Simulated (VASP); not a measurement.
# NaCl (Fm-3m) in VASP: single point with PBEsol

Aim: the single point of NaCl with PBEsol.

Everything below comes from runs of VASP 6.6.1. Logs are shortened: lines on timing, memory, paths and dates and some standing lists are left out, and cuts for length are marked.

**1. The cell of the first run**

It takes space group Fm-3m (No. 225, cubic). Conventional cell: a = 5.601 Å, b = 5.601 Å, c = 5.601 Å, α = 90.00°, β = 90.00°, γ = 90.00°. Na (site symmetry m-3m) has 6 Cl at 2.80 Å within 3.7 Å. Within 3.7 Å of Cl (site symmetry m-3m) lie 6 Na at 2.80 Å.

**2. Single point, PBEsol**

INCAR reads:

```
SYSTEM = NaCl
  PREC = Accurate
  ENCUT = 500
  EDIFF = 1E-6
  ISMEAR = 0
  SIGMA = 0.02
  LREAL = .FALSE.
  LASPH = .TRUE.
  NELM = 120
  ALGO = Normal
  ISIF = 2
  LWAVE = .FALSE.
  LCHARG = .FALSE.
  GGA = PS
  NBANDS = 22
  GGA_COMPAT = .FALSE.
```

KPOINTS reads:

```
regular mesh
0
G
  6 6 4
  0 0 0
```

POSCAR reads:

```
NaCl
1.0
    3.9607139325      0.0000000000      0.0000000000
    0.0000000000      3.9607139325      0.0000000000
    0.0000000000      0.0000000000      5.6012953242
Na Cl
2 2
Direct
    0.0000000000      0.0000000000      0.0000000000
    0.5000000000      0.5000000000      0.5000000000
    0.5000000000      0.5000000000      0.0000000000
    0.0000000000      0.0000000000      0.5000000000
```

Potentials or basis: VASP PAW PBE potentials, release 64 (Na_pv, Cl).

Command:

```sh
$ cat potpaw_PBE.64/Na_pv/POTCAR potpaw_PBE.64/Cl/POTCAR > POTCAR
$ mpirun -np 1 vasp_std > vasp.out
```

OUTCAR:

```text
SYSTEM = NaCl
   PREC = Accurate
   ENCUT = 500
   EDIFF = 1E-6
   ISMEAR = 0
   LREAL = .FALSE.
   LASPH = .TRUE.
   NELM = 120
   ISIF = 2
   GGA = PS

 ion  position               nearest neighbor table
   1  0.000  0.000  0.000-
   2  0.500  0.500  0.500-
   3  0.500  0.500  0.000-
   4  0.000  0.000  0.500-

  LATTYP: Found a simple tetragonal cell.
 ALAT       =     3.9607139325
 C/A-ratio  =     1.4142135533

  Lattice vectors:

 A1 = (   3.9607139325,   0.0000000000,   0.0000000000)
 A2 = (   0.0000000000,   3.9607139325,   0.0000000000)
 A3 = (   0.0000000000,   0.0000000000,   5.6012953242)

Analysis of symmetry for initial positions (statically):
=====================================================================
 Subroutine PRICEL returns following result:

  LATTYP: Found a face centered cubic cell.
 ALAT       =     5.6012953421

  Lattice vectors:

 A1 = (  -1.9803569663,  -1.9803569663,  -2.8006476621)
 A2 = (   1.9803569663,  -1.9803569663,  -2.8006476621)
 A3 = (   0.0000000000,  -3.9607139325,  -0.0000000000)

   2 primitive cells build up your supercell.

 Routine SETGRP: Setting up the symmetry group for a
 simple tetragonal supercell.

 Subroutine GETGRP returns: Found 16 space group operations
 (whereof 16 operations were pure point group operations)
 out of a pool of 16 trial point group operations.

The static configuration has the point symmetry D_4h.

Analysis of symmetry for dynamics (positions and initial velocities):
=====================================================================
 Subroutine PRICEL returns following result:

  LATTYP: Found a face centered cubic cell.
 ALAT       =     5.6012953421

  Lattice vectors:

 A1 = (  -1.9803569663,  -1.9803569663,  -2.8006476621)
 A2 = (   1.9803569663,  -1.9803569663,  -2.8006476621)
 A3 = (   0.0000000000,  -3.9607139325,  -0.0000000000)

   2 primitive cells build up your supercell.

 Routine SETGRP: Setting up the symmetry group for a
 simple tetragonal supercell.

 Subroutine GETGRP returns: Found 16 space group operations
 (whereof 16 operations were pure point group operations)
 out of a pool of 16 trial point group operations.

The dynamic configuration has the point symmetry D_4h.

 Subroutine INISYM returns: Found 16 space group operations
 (whereof 16 operations are pure point group operations),
 and found     2 'primitive' translations

----------------------------------------------------------------------------------------

                                     Primitive cell

  volume of cell :      43.9345

  direct lattice vectors                    reciprocal lattice vectors
    -1.980356966 -1.980356966 -2.800647662    -0.252479734  0.000000000 -0.178530133
     1.980356966 -1.980356966 -2.800647662     0.252479734  0.000000000 -0.178530133
     0.000000000 -3.960713933 -0.000000000    -0.000000000 -0.252479734  0.178530133

  length of vectors
     3.960713920  3.960713920  3.960713933     0.309223260  0.309223260  0.309223260

  position of ions in fractional coordinates (direct lattice)
     0.000000000  0.000000000  0.000000000
     0.500000000  0.500000000  0.500000000

  ion indices of the primitive-cell ions
   primitive index   ion index
                 1           1
                 2           4

----------------------------------------------------------------------------------------

 KPOINTS: regular mesh

Automatic generation of k-mesh.
 Grid dimensions read from file:
 generate k-points for:    6    6    4

 Generating k-lattice:

  Cartesian coordinates                     Fractional coordinates (reciprocal lattice)
     0.042079956  0.000000000  0.000000000     0.166666667  0.000000000  0.000000000
     0.000000000  0.042079956  0.000000000     0.000000000  0.166666667  0.000000000
     0.000000000  0.000000000  0.044632533     0.000000000  0.000000000  0.250000000

  Length of vectors
     0.042079956  0.042079956  0.044632533

  Shift w.r.t. Gamma in fractional coordinates (k-lattice)
     0.000000000  0.000000000  0.000000000

 Subroutine IBZKPT returns following result:
 ===========================================

 Found     30 irreducible k-points:

 Following reciprocal coordinates:
            Coordinates               Weight
  0.000000  0.000000  0.000000      1.000000
  0.166667  0.000000  0.000000      4.000000
  0.333333  0.000000  0.000000      4.000000
  0.500000  0.000000  0.000000      2.000000
  0.166667  0.166667  0.000000      4.000000
  0.333333  0.166667  0.000000      8.000000
[... 16 lines left out ...]
  0.333333  0.000000  0.500000      4.000000
  0.500000  0.000000  0.500000      2.000000
 [... further k-points ...]
   k-points           NKPTS =     30   k-points in BZ     NKDIM =     30   number of bands    NBANDS=     22
   number of dos      NEDOS =    301   number of ions     NIONS =      4
   total plane-waves  NPLWV =  37800
   dimension x,y,z NGX =    30 NGY =   30 NGZ =   42
   dimension x,y,z NGXF=    60 NGYF=   60 NGZF=   84
   ions per type =               2   2
   NGX,Y,Z   is equivalent  to a cutoff of  12.59, 12.59, 12.47 a.u.
   NGXF,Y,Z  is equivalent  to a cutoff of  25.18, 25.18, 24.93 a.u.
 SYSTEM =  NaCl
   PREC   = accura    normal or accurate (medium, high low for compatibility)
   ISTART =      0    job   : 0-new  1-cont  2-samecut
   ICHARG =      2    charge: 1-file 2-atom 10-const
   ISPIN  =      1    spin polarized calculation?
   LNONCOLLINEAR =      F non collinear calculations
   LSORBIT =      F    spin-orbit coupling
   LASPH  =      T    aspherical Exc in radial PAW
   ENCUT  =  500.0 eV  36.75 Ry    6.06 a.u.   7.22  7.22 10.21*2*pi/ulx,y,z
   NELM   =    120;   NELMIN=  2; NELMDL= -5     # of ELM steps
   EDIFF  = 0.1E-05   stopping-criterion for ELM
   LREAL  =      F    real-space projection
   EDIFFG = 0.1E-04   stopping-criterion for IOM
   NSW    =      0    number of steps for IOM
   IBRION =     -1    ionic relax: 0-MD 1-quasi-New 2-CG
   NFREE  =      0    steps in history (QN), initial steepest desc. (CG)
   ISIF   =      2    stress and relaxation
   ISYM   =      2    0-nonsym 1-usesym 2-fastsym
   POTIM  = 0.5000    time-step for ionic-motion
   TEBEG  =    0.0;   TEEND  =   0.0 temperature during run
   PSTRESS=    0.0 pullay stress
   NELECT =      28.0000    total number of electrons
   NUPDOWN=      -1.0000    fix difference up-down
   EMIN   =  10.00;   EMAX   =-10.00  energy-range for DOS
   EFERMI =   0.00;   METHOD = LEGACY
   ISMEAR =     0;   SIGMA  =   0.02  broadening in eV -4-tet -1-fermi 0-gaus
   EFERMI_NEDOS =   21; number of points for ismear=-14 and -15
   IALGO  =     38    algorithm
   IMIX   =      4    mixing-type and parameters
     AMIX     =   0.40;   BMIX     =  1.00
     AMIX_MAG =   1.60;   BMIX_MAG =  1.00
  volume/ion in A,a.u.               =      21.97       148.24
  Fermi-wavevector in a.u.,A,eV,Ry     =   1.118190  2.113073 17.012037  1.250349
  Thomas-Fermi vector in A             =   2.254819
   LORBIT       =      0    0 simple, 1 ext, 2 COOP (PROOUT), +10 PAW based schemes
   GGA     = PS    functional components
   LHFCALC =     F    Hartree Fock is set to
   AEXX    =    0.0000 exact exchange contribution
   IVDW    =     0    specifies the selected vdW correction
   LEPSILON=     F    determine dielectric tensor
   LRPA    =     F    only Hartree local field effects (RPA)
 non-spin polarized calculation
 Gauss-broadening in eV      SIGMA  =   0.02
  energy-cutoff  :      500.00
  volume of cell :       87.87
 maximum number of plane-waves:      2256
 NGX is ok and might be reduce to    30

 number of electron      27.9999980 magnetization

 Free energy of the ion-electron system (eV)
  ---------------------------------------------------
  ext. energy  EPLUGINS =         0.00000000
  ---------------------------------------------------
  free energy    TOTEN  =       -13.99639885 eV

  energy without entropy =      -13.99639885  energy(sigma->0) =      -13.99639885

 E-fermi :  -0.5665     XC(G=0):  -8.4251

 val. band max:       -0.6645648448   @ k =   0.0000   0.0000   0.0000
 cond. band min:       4.3431362662   @ k =   0.0000   0.0000   0.0000
 fundamental gap:      5.0077011110
 Fermi energy:        -0.5664732956

 k-point     1 :       0.0000    0.0000    0.0000
  band No.  band energies     occupation
      1     -21.3007      2.00000
      2     -21.2869      2.00000
      3     -21.2869      2.00000
      4     -21.2777      2.00000
      5     -21.2777      2.00000
      6     -21.2777      2.00000
[... 14 lines left out ...]
     21      10.6089      0.00000
     22      12.6005      0.00000

 k-point     2 :       0.1667    0.0000    0.0000
  band No.  band energies     occupation
      1     -21.2988      2.00000
      2     -21.2909      2.00000
      3     -21.2857      2.00000
      4     -21.2831      2.00000
      5     -21.2789      2.00000
      6     -21.2777      2.00000
[... 14 lines left out ...]
     21      10.6037      0.00000
     22      12.0221      0.00000

 k-point     3 :       0.3333    0.0000    0.0000
  band No.  band energies     occupation
      1     -21.2986      2.00000
      2     -21.2942      2.00000
      3     -21.2940      2.00000
      4     -21.2830      2.00000
      5     -21.2825      2.00000
      6     -21.2784      2.00000
[... 14 lines left out ...]
     21      11.3101      0.00000
     22      11.3197      0.00000

 k-point     4 :       0.5000    0.0000    0.0000
  band No.  band energies     occupation
      1     -21.3011      2.00000
      2     -21.3011      2.00000
      3     -21.2880      2.00000
      4     -21.2880      2.00000
      5     -21.2801      2.00000
      6     -21.2801      2.00000
[... 14 lines left out ...]
     21      11.1466      0.00000
     22      11.1466      0.00000

 k-point     5 :       0.1667    0.1667    0.0000
  band No.  band energies     occupation
      1     -21.2972      2.00000
      2     -21.2903      2.00000
      3     -21.2888      2.00000
      4     -21.2855      2.00000
      5     -21.2800      2.00000
      6     -21.2800      2.00000
[... 14 lines left out ...]
     21      11.0112      0.00000
     22      11.0797      0.00000

 k-point     6 :       0.3333    0.1667    0.0000
  band No.  band energies     occupation
      1     -21.2972      2.00000
      2     -21.2943      2.00000
      3     -21.2930      2.00000
      4     -21.2860      2.00000
      5     -21.2830      2.00000
      6     -21.2811      2.00000
[... 14 lines left out ...]
     21      11.0548      0.00000
     22      11.6603      0.00000

 k-point     7 :       0.5000    0.1667    0.0000
  band No.  band energies     occupation
      1     -21.3000      2.00000
      2     -21.3000      2.00000
      3     -21.2877      2.00000
      4     -21.2877      2.00000
      5     -21.2828      2.00000
      6     -21.2828      2.00000
[... 324 lines left out ...]
      6     -21.2882      2.00000
[... 14 lines left out ...]
     21      12.0756      0.00000
     22      12.0756      0.00000

 k-point    21 :       0.0000    0.0000    0.5000
  band No.  band energies     occupation
      1     -21.2919      2.00000
      2     -21.2919      2.00000
      3     -21.2823      2.00000
      4     -21.2823      2.00000
      5     -21.2823      2.00000
      6     -21.2823      2.00000
[... 14 lines left out ...]
     21      11.7452      0.00000
     22      11.7452      0.00000

 k-point    22 :       0.1667    0.0000    0.5000
  band No.  band energies     occupation
      1     -21.2970      2.00000
      2     -21.2970      2.00000
      3     -21.2817      2.00000
      4     -21.2817      2.00000
      5     -21.2815      2.00000
      6     -21.2815      2.00000
[... 14 lines left out ...]
     21      11.2288      0.00000
     22      11.2288      0.00000

 k-point    23 :       0.3333    0.0000    0.5000
  band No.  band energies     occupation
      1     -21.3067      2.00000
      2     -21.3067      2.00000
      3     -21.2806      2.00000
      4     -21.2806      2.00000
      5     -21.2805      2.00000
      6     -21.2805      2.00000
[... 14 lines left out ...]
     21      10.5248      0.00000
     22      10.5248      0.00000

 k-point    24 :       0.5000    0.0000    0.5000
  band No.  band energies     occupation
      1     -21.3114      2.00000
      2     -21.3114      2.00000
      3     -21.2801      2.00000
      4     -21.2801      2.00000
      5     -21.2801      2.00000
      6     -21.2801      2.00000
[... 14 lines left out ...]
     21      10.2461      0.00000
     22      10.2461      0.00000

 [... further k-points ...]

------------------------ aborting loop because EDIFF is reached ----------------------------------------

  FORCE on cell =-STRESS in cart. coord.  units (eV):
  Direction    XX          YY          ZZ          XY          YZ          ZX
  --------------------------------------------------------------------------------------
  -------------------------------------------------------------------------------------
  Total        0.0053029      0.0053029      0.0053328      0.0000000      0.0000000     -0.0000000
  in kB        0.0966917      0.0966917      0.0972369      0.0000000      0.0000000     -0.0000000
  external PRESSURE =       0.0968734 kB  Pullay stress =       0.0000000 kB

 VOLUME and BASIS-vectors are now :
 -----------------------------------------------------------------------------
  energy-cutoff  :      500.00
  volume of cell :       87.87
      direct lattice vectors                 reciprocal lattice vectors
     3.960713933  0.000000000  0.000000000     0.252479734  0.000000000  0.000000000
     0.000000000  3.960713933  0.000000000     0.000000000  0.252479734  0.000000000
     0.000000000  0.000000000  5.601295324     0.000000000  0.000000000  0.178530133

 POSITION                                       TOTAL-FORCE (eV/Angst)
 -----------------------------------------------------------------------------------
      0.00000      0.00000      0.00000        -0.000000     -0.000000      0.000000
      1.98036      1.98036      2.80065         0.000000      0.000000      0.000000
      1.98036      1.98036      0.00000        -0.000000     -0.000000     -0.000000
      0.00000      0.00000      2.80065        -0.000000     -0.000000     -0.000000
 -----------------------------------------------------------------------------------
    total drift:                                0.000000      0.000000      0.000000

  FREE ENERGIE OF THE ION-ELECTRON SYSTEM (eV)
  ---------------------------------------------------
  free  energy   TOTEN  =       -13.9963988468 eV

  energy  without entropy=      -13.9963988468  energy(sigma->0) =      -13.99639885
```

Run time: 44 s. Hardware: 1 thread of Intel Xeon 8481C, shared host; peak memory 0.2 GiB.

What came out:

```
Free energy            : -13.9964 eV
Pressure               : 0.0 GPa
Band gap on the k mesh : 5.01 eV
```

Caveat: the PAW data sets were made with another functional, which shifts forces and pressure a little.
